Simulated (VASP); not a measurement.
# Al47O72 (a cell with a defect) in VASP: notebook

Al47O72 (a cell with a defect) is run at these levels: PBEsol; tasks: single point.

All numbers are computed with VASP 6.6.1; they aren't measurements. Logs are shortened: lines on timing, memory, paths and dates and some standing lists are left out, and cuts for length are marked.

### 1 The cell of the first run

The cell holds a defect, 119 atoms: a = 9.548 Å, b = 9.548 Å, c = 13.014 Å, α = 90.00°, β = 90.00°, γ = 120.00°.

### 2 Single point, PBEsol

INCAR

```
SYSTEM = Al47O72
PREC = Accurate
ENCUT = 520
EDIFF = 1E-6
ISMEAR = -1
SIGMA = 0.05
LREAL = Auto
LASPH = .TRUE.
NELM = 120
ALGO = Normal
ISIF = 2
LWAVE = .FALSE.
LCHARG = .FALSE.
GGA = PS
NELECT = 574.0
ISYM = -1
NBANDS = 352
GGA_COMPAT = .FALSE.
```

KPOINTS

```
explicit points
1
Reciprocal
  0.25000000   0.25000000   0.25000000 1
```

POSCAR

```
Al47O72
1.0
    9.5478620000      0.0000000000      0.0000000000
   -4.7739310000      8.2686910000      0.0000000000
    0.0000000000      0.0000000000     13.0135760000
Al O
47 72
Direct
    0.3334800000      0.1642130000      0.1835740000
    0.3307790000      0.6663980000      0.1837340000
    0.8332970000      0.1666940000      0.1878140000
    0.8356580000      0.6694980000      0.1836830000
    0.1678060000      0.3340190000      0.0194470000
    0.1666000000      0.8332810000      0.0184230000
[... 111 lines left out ...]
    0.6665330000      0.4860390000      0.9156830000
    0.6668860000      0.9863360000      0.9165790000
```

Potentials or basis: VASP PAW PBE potentials, release 64 (Al, O).

Launch:

```console
> cat potpaw_PBE.64/Al/POTCAR potpaw_PBE.64/O/POTCAR > POTCAR
> mpirun -np 1 vasp_std > vasp.out
```

OUTCAR:

```text
SYSTEM = Al47O72
   PREC = Accurate
   ENCUT = 520
   EDIFF = 1E-6
   ISMEAR = -1
   LREAL = Auto
   LASPH = .TRUE.
   NELM = 120
   ISIF = 2
   GGA = PS
   NELECT = 574.0
   ISYM = -1

 ion  position               nearest neighbor table
   1  0.333  0.164  0.184-  60 1.80  58 1.86  48 1.86  52 1.95  88 1.97  64 2.00  40 2.64  22 2.78
                            23 2.79  20 2.80  11 3.20   9 3.21  10 3.22
   2  0.331  0.666  0.184-  59 1.80  49 1.86  61 1.87  65 1.96  53 1.97  89 2.00  41 2.64  21 2.78
                            23 2.79  22 2.80   9 3.20  12 3.21  10 3.23
   3  0.833  0.167  0.188-  50 1.86  56 1.86  62 1.86  54 1.99  90 1.99  66 1.99  42 2.67  21 2.80
                            22 2.80  20 2.80  11 3.32  12 3.32   9 3.33
   4  0.836  0.669  0.184-  51 1.80  63 1.86  57 1.87  91 1.95  67 1.97  55 2.00  43 2.64  20 2.78
                            23 2.80  21 2.80  12 3.20  11 3.21  10 3.22
   5  0.168  0.334  0.019-  53 1.84  64 1.86  90 1.86 104 1.98 116 1.98  80 1.99  44 2.66  41 2.79
                            40 2.79  42 2.81  20 3.22  21 3.23  23 3.29
   6  0.167  0.833  0.018-  52 1.86  91 1.86  65 1.86 105 1.97  81 1.97 117 1.97  45 2.65  41 2.81
                            43 2.81  40 2.81  22 3.24  21 3.24  20 3.24
   7  0.666  0.334  0.019-  88 1.84  55 1.86  66 1.86 118 1.98  82 1.98 106 1.99  46 2.66  40 2.79
                            43 2.80  42 2.81  21 3.23  22 3.23  23 3.29
   8  0.666  0.832  0.019-  67 1.84  89 1.86  54 1.86  83 1.98 107 1.98 119 1.99  47 2.66  43 2.79
                            41 2.79  42 2.81  22 3.22  20 3.23  23 3.29
   9  0.182  0.340  0.315-  60 1.79 100 1.86  49 1.89  56 1.94  72 1.97  76 2.09  13 2.65  17 2.84
[... 13 lines left out ...]
  16  0.667  0.832  0.519-  93 1.87  70 1.87  99 1.87  75 1.88  79 1.99 103 1.99  12 2.65  39 2.79
                            38 2.80  37 2.81  27 3.21  26 3.23  24 3.24
  17  0.999  0.001  0.351- 103 1.86  72 1.86  77 1.87  56 1.96  63 1.97  48 1.99  20 2.64  10 2.81
                             9 2.84  12 2.86  36 3.23  38 3.23  39 3.23
  18  0.999  0.498  0.352-  76 1.85 102 1.86  73 1.87  62 1.96  49 1.97  57 1.99  21 2.65  10 2.81
                            11 2.84   9 2.86  39 3.23  37 3.23  38 3.23
  19  0.501  0.000  0.351-  74 1.86  79 1.86 101 1.87  50 1.96  58 1.97  61 1.98  22 2.64  10 2.81
                            12 2.84  11 2.87  37 3.23  38 3.24  36 3.24
  20  1.000  0.001  0.148-  64 1.86  54 1.86  91 1.87  63 1.97  48 1.97  56 1.98  17 2.64   4 2.78
                             3 2.80   1 2.80   5 3.22   8 3.23   6 3.24
  21  0.999  0.499  0.148-  55 1.86  90 1.86  65 1.87  57 1.97  49 1.97  62 1.97  18 2.65   2 2.78
                             3 2.80   4 2.80   7 3.23   5 3.23   6 3.24
  22  0.501  0.000  0.148-  89 1.86  66 1.86  52 1.87  58 1.97  61 1.97  50 1.97  19 2.64   1 2.78
                             3 2.80   2 2.80   8 3.22   7 3.23   6 3.24
  23  0.500  0.500  0.159-  60 1.87  51 1.87  59 1.88  53 1.94  67 1.94  88 1.94   1 2.79   2 2.79
                             4 2.80   7 3.29   5 3.29   8 3.29   9 3.33  11 3.33  12 3.33
  24  0.001  0.001  0.648-  99 1.84  68 1.86  94 1.86 112 1.96  85 1.98 110 1.98  28 2.65  32 2.79
                            35 2.80  34 2.80  13 3.23  14 3.23  16 3.24
  25  0.999  0.500  0.649-  69 1.84  95 1.86  98 1.86 111 1.96 113 1.97  84 1.98  29 2.65  33 2.79
                            35 2.80  34 2.80  15 3.23  14 3.23  13 3.23
  26  0.500  0.999  0.648-  92 1.84  97 1.86  70 1.86  87 1.96 108 1.98 114 1.98  30 2.65  32 2.79
                            33 2.80  34 2.80  14 3.23  16 3.23  15 3.24
  27  0.500  0.500  0.647-  93 1.85  71 1.85  96 1.85 109 1.98  86 1.98 115 1.98  31 2.67  32 2.80
                            33 2.80  35 2.80  15 3.21  16 3.21  13 3.22
  28  0.000  0.000  0.852- 107 1.86  80 1.86 117 1.86 110 1.97  85 1.97 112 1.98  24 2.65  44 2.80
                            45 2.80  47 2.80  40 3.23  43 3.23  42 3.23
  29  1.000  0.500  0.852- 116 1.86  81 1.86 106 1.86 113 1.97  84 1.97 111 1.98  25 2.65  45 2.80
                            46 2.80  44 2.80  43 3.23  41 3.23  42 3.23
  30  0.500  1.000  0.852-  82 1.86 119 1.86 105 1.86 114 1.97 108 1.97  87 1.98  26 2.65  47 2.80
                            45 2.80  46 2.80  41 3.23  40 3.23  42 3.23
  31  0.500  0.500  0.852- 104 1.86  83 1.86 118 1.86 115 1.97  86 1.97 109 1.97  27 2.67  47 2.80
                            44 2.80  46 2.80  40 3.22  43 3.22  41 3.22
  32  0.334  0.166  0.685-  86 1.86 108 1.86 112 1.87  92 1.95  68 1.97  96 1.97  36 2.67  26 2.79
[... 89 lines left out ...]
 106  0.819  0.333  0.917-  29 1.86  42 1.87  46 1.97   7 1.99
[... 11 lines left out ...]
 118  0.667  0.486  0.916-  31 1.86  43 1.86  46 1.96   7 1.98
 119  0.667  0.986  0.917-  30 1.86  42 1.87  47 1.97   8 1.99

IMPORTANT INFORMATION: All symmetrisations will be switched off!
NOSYMM: (Re-)initialisation of all symmetry stuff for point group C_1.

----------------------------------------------------------------------------------------

                                     Primitive cell

  volume of cell :    1027.4000

  direct lattice vectors                    reciprocal lattice vectors
     9.547862000  0.000000000  0.000000000     0.104735489  0.060469063  0.000000000
    -4.773931000  8.268691000  0.000000000     0.000000000  0.120938127  0.000000000
     0.000000000  0.000000000 13.013576000     0.000000000  0.000000000  0.076842829

  length of vectors
     9.547862000  9.547861962 13.013576000     0.120938126  0.120938127  0.076842829

  position of ions in fractional coordinates (direct lattice)
     0.333480000  0.164213000  0.183574000
     0.330779000  0.666398000  0.183734000
     0.833297000  0.166694000  0.187814000
     0.835658000  0.669498000  0.183683000
     0.167806000  0.334019000  0.019447000
     0.166600000  0.833281000  0.018423000
[... 111 lines left out ...]
     0.666533000  0.486039000  0.915683000
     0.666886000  0.986336000  0.916579000

  ion indices of the primitive-cell ions
   primitive index   ion index
                 1           1
                 2           2
                 3           3
                 4           4
                 5           5
                 6           6
[... 102 lines left out ...]
               109         109
               110         110
   k-points           NKPTS =      1   k-points in BZ     NKDIM =      1   number of bands    NBANDS=    352
   number of dos      NEDOS =    301   number of ions     NIONS =    119
   total plane-waves  NPLWV = 508032
   dimension x,y,z NGX =    72 NGY =   72 NGZ =   98
   dimension x,y,z NGXF=   144 NGYF=  144 NGZF=  196
   ions per type =              47  72
   NGX,Y,Z   is equivalent  to a cutoff of  12.54, 12.54, 12.52 a.u.
   NGXF,Y,Z  is equivalent  to a cutoff of  25.07, 25.07, 25.04 a.u.
 SYSTEM =  Al47O72
   PREC   = accura    normal or accurate (medium, high low for compatibility)
   ISTART =      0    job   : 0-new  1-cont  2-samecut
   ICHARG =      2    charge: 1-file 2-atom 10-const
   ISPIN  =      1    spin polarized calculation?
   LNONCOLLINEAR =      F non collinear calculations
   LSORBIT =      F    spin-orbit coupling
   LASPH  =      T    aspherical Exc in radial PAW
   ENCUT  =  520.0 eV  38.22 Ry    6.18 a.u.  17.75 17.75 24.20*2*pi/ulx,y,z
   NELM   =    120;   NELMIN=  2; NELMDL= -5     # of ELM steps
   EDIFF  = 0.1E-05   stopping-criterion for ELM
   LREAL  =      T    real-space projection
   EDIFFG = 0.1E-04   stopping-criterion for IOM
   NSW    =      0    number of steps for IOM
   IBRION =     -1    ionic relax: 0-MD 1-quasi-New 2-CG
   NFREE  =      0    steps in history (QN), initial steepest desc. (CG)
   ISIF   =      2    stress and relaxation
   ISYM   =     -1    0-nonsym 1-usesym 2-fastsym
   POTIM  = 0.5000    time-step for ionic-motion
   TEBEG  =    0.0;   TEEND  =   0.0 temperature during run
   PSTRESS=    0.0 pullay stress
   NELECT =     574.0000    total number of electrons
   NUPDOWN=      -1.0000    fix difference up-down
   EMIN   =  10.00;   EMAX   =-10.00  energy-range for DOS
   EFERMI =   0.00;   METHOD = LEGACY
   ISMEAR =    -1;   SIGMA  =   0.05  broadening in eV -4-tet -1-fermi 0-gaus
   EFERMI_NEDOS =   21; number of points for ismear=-14 and -15
   IALGO  =     38    algorithm
   IMIX   =      4    mixing-type and parameters
     AMIX     =   0.40;   BMIX     =  1.00
     AMIX_MAG =   1.60;   BMIX_MAG =  1.00
  volume/ion in A,a.u.               =       8.63        58.26
  Fermi-wavevector in a.u.,A,eV,Ry     =   1.348339  2.547990 24.735620  1.818017
  Thomas-Fermi vector in A             =   2.476016
   LORBIT       =      0    0 simple, 1 ext, 2 COOP (PROOUT), +10 PAW based schemes
   GGA     = PS    functional components
   LHFCALC =     F    Hartree Fock is set to
   AEXX    =    0.0000 exact exchange contribution
   IVDW    =     0    specifies the selected vdW correction
   LEPSILON=     F    determine dielectric tensor
   LRPA    =     F    only Hartree local field effects (RPA)
 non-spin polarized calculation
  energy-cutoff  :      520.00
  volume of cell :     1027.40
 maximum number of plane-waves:     27659
 NGX is ok and might be reduce to    70

 number of electron     573.9999897 magnetization

 Free energy of the ion-electron system (eV)
  ---------------------------------------------------
  ext. energy  EPLUGINS =         0.00000000
  ---------------------------------------------------
  free energy    TOTEN  =      -921.46716323 eV

  energy without entropy =     -921.31543971  energy(sigma->0) =     -921.39130147

 E-fermi :   6.1080     XC(G=0): -11.8531

 val. band max:        6.0308428583   @ k =   0.2500   0.2500   0.2500
 cond. band min:       6.1533622421   @ k =   0.2500   0.2500   0.2500
 fundamental gap:      0.1225193838
 Fermi energy:         6.1079820694

 k-point     1 :       0.2500    0.2500    0.2500
  band No.  band energies     occupation
      1     -13.2092      2.00000
      2     -12.9599      2.00000
      3     -12.9365      2.00000
      4     -12.8977      2.00000
      5     -12.7028      2.00000
      6     -12.6007      2.00000
[... 291 lines left out ...]
    298      14.9717      0.00000
    299      14.9949      0.00000
 [bands above 299 left out]

------------------------ aborting loop because EDIFF is reached ----------------------------------------

  FORCE on cell =-STRESS in cart. coord.  units (eV):
  Direction    XX          YY          ZZ          XY          YZ          ZX
  --------------------------------------------------------------------------------------
  -------------------------------------------------------------------------------------
  Total       14.5032014     14.7732716     20.3000524      0.2877949     -0.0736531     -0.0609184
  in kB       22.6169956     23.0381561     31.6568860      0.4488013     -0.1148582     -0.0949992
  external PRESSURE =      25.7706792 kB  Pullay stress =       0.0000000 kB

 VOLUME and BASIS-vectors are now :
 -----------------------------------------------------------------------------
  energy-cutoff  :      520.00
  volume of cell :     1027.40
      direct lattice vectors                 reciprocal lattice vectors
     9.547862000  0.000000000  0.000000000     0.104735489  0.060469063  0.000000000
    -4.773931000  8.268691000  0.000000000     0.000000000  0.120938127  0.000000000
     0.000000000  0.000000000 13.013576000     0.000000000  0.000000000  0.076842829

 POSITION                                       TOTAL-FORCE (eV/Angst)
 -----------------------------------------------------------------------------------
      2.40008      1.35783      2.38895         0.025558     -0.023102      0.026708
     -0.02311      5.51024      2.39104        -0.037293     -0.005878      0.033953
      7.16042      1.37834      2.44413        -0.007430      0.012083      0.074881
      4.78261      5.53587      2.39037         0.017862      0.020597      0.029857
      0.00760      2.76190      0.25308        -0.021699     -0.002939      0.002753
     -2.38735      6.89014      0.23975        -0.003123     -0.001081      0.012339
[... 111 lines left out ...]
      4.04365      4.01891     11.91631         0.008085      0.010637      0.014482
      1.65864      8.15571     11.92797         0.000502     -0.007489     -0.003975
 -----------------------------------------------------------------------------------
    total drift:                               -0.003625      0.001965      0.051348

  FREE ENERGIE OF THE ION-ELECTRON SYSTEM (eV)
  ---------------------------------------------------
  free  energy   TOTEN  =      -921.4671632274 eV

  energy  without entropy=     -921.3154397059  energy(sigma->0) =     -921.39130147
```

It took 18 min on 1 thread of Intel Xeon 6975P-C (Granite Rapids), shared host; peak memory 1.1 GiB.

Results:

* Free energy: -921.4672 eV
* Largest force: 0.076 eV/Å

Forces on the atoms (eV/Å):
```
Al   0.026 -0.023  0.027
Al  -0.037 -0.006  0.034
Al  -0.007  0.012  0.075
Al   0.018  0.021  0.030
Al  -0.022 -0.003  0.003
Al  -0.003 -0.001  0.012
Al   0.015 -0.022 -0.007
Al   0.020  0.027 -0.005
Al  -0.054 -0.010 -0.012
Al   0.003 -0.003  0.006
Al   0.043 -0.059  0.018
Al   0.013  0.047  0.007
Al  -0.020 -0.024 -0.009
Al  -0.009  0.001 -0.002
Al   0.025 -0.021 -0.041
Al   0.011  0.024 -0.023
Al  -0.039  0.004 -0.004
Al  -0.002 -0.039 -0.034
Al   0.032  0.050 -0.009
Al  -0.024  0.005  0.045
Al   0.010 -0.028  0.066
Al   0.015  0.032  0.057
Al   0.004 -0.002  0.052
Al  -0.005 -0.001 -0.010
Al  -0.015 -0.002 -0.009
Al   0.006  0.000 -0.014
Al   0.002  0.002 -0.013
Al  -0.010  0.001 -0.004
Al  -0.005 -0.017 -0.004
Al   0.011  0.009 -0.004
Al   0.006 -0.001 -0.013
Al  -0.005  0.005 -0.006
Al   0.005  0.006 -0.001
Al  -0.001 -0.005  0.006
Al   0.000 -0.005 -0.009
Al  -0.015  0.013  0.008
Al   0.020  0.020  0.011
Al  -0.025  0.000 -0.053
Al   0.006 -0.021  0.010
Al   0.001 -0.002 -0.008
Al  -0.001 -0.005 -0.020
Al  -0.003  0.000  0.002
Al  -0.005 -0.001 -0.009
Al   0.002 -0.003 -0.008
Al  -0.004  0.001 -0.031
Al   0.003  0.004 -0.001
Al   0.000  0.003 -0.009
O   -0.006  0.002 -0.009
O    0.011  0.008 -0.024
O    0.002 -0.026 -0.010
O   -0.017  0.023 -0.036
O    0.001  0.001 -0.006
O    0.025  0.003  0.007
O    0.001 -0.006 -0.020
O   -0.009  0.016 -0.007
O    0.017 -0.004 -0.011
O   -0.003  0.010 -0.013
O   -0.022 -0.009 -0.030
O   -0.001 -0.012 -0.028
O   -0.011  0.014 -0.013
O    0.005 -0.005 -0.012
O   -0.003  0.006 -0.019
O    0.009 -0.006 -0.025
O    0.029  0.003 -0.006
O    0.002  0.003 -0.013
O   -0.009  0.000 -0.021
O   -0.008 -0.021  0.008
O    0.008  0.003  0.006
O    0.022  0.016  0.002
O   -0.001  0.000  0.009
O    0.008 -0.001  0.008
O   -0.001  0.003  0.000
O    0.010  0.013  0.003
O    0.005 -0.011  0.034
O   -0.038  0.002 -0.029
O    0.026 -0.006  0.022
O    0.002 -0.015 -0.005
O   -0.013  0.018 -0.023
O    0.000 -0.007  0.003
O    0.007  0.001 -0.005
O   -0.001  0.005  0.009
O   -0.015  0.005  0.008
O   -0.008  0.002  0.013
O    0.002  0.003  0.006
O    0.002 -0.001  0.016
O   -0.005 -0.001  0.001
O   -0.005 -0.006  0.002
O   -0.015  0.026  0.010
O   -0.015 -0.024  0.001
O    0.006 -0.001 -0.024
O   -0.005  0.006 -0.010
O   -0.022 -0.003  0.009
O   -0.009  0.006  0.000
O    0.001  0.005  0.005
O    0.000  0.003  0.010
O   -0.010 -0.001  0.005
O    0.002 -0.008  0.004
O    0.007 -0.004  0.008
O    0.012 -0.022  0.004
O    0.013 -0.003 -0.032
O   -0.011 -0.009 -0.003
O    0.000  0.008  0.005
O    0.015  0.022  0.031
O    0.000 -0.014  0.014
O    0.001 -0.010  0.013
O   -0.003  0.004  0.000
O    0.001 -0.009  0.006
O   -0.004 -0.002  0.008
O   -0.003  0.001  0.000
O    0.011  0.009  0.002
O   -0.001  0.011  0.001
O    0.000 -0.002  0.011
O    0.007  0.002  0.012
O   -0.002 -0.011 -0.002
O   -0.001 -0.002  0.006
O    0.006  0.005  0.004
O    0.005  0.006  0.004
O    0.008  0.011  0.014
O    0.001 -0.007 -0.004
```

Levels at points of the mesh, in eV from the Fermi level:
```tsv
k point	band 283	band 284	band 285	band 286	band 287	band 288	band 289	band 290	band 291	band 292
(0.25, 0.25, 0.25)	-0.41	-0.22	-0.18	-0.13	-0.08	0.05	6.74	7.43	7.54	7.62
```

Caveat: the cell carries a net charge on a neutralising background, which shifts energy and pressure; the cell is charged against a uniform background, so pressure and absolute levels hang on convention; the PAW data sets were made with another functional, which shifts forces and pressure a little.

[end of part 1 of 3]
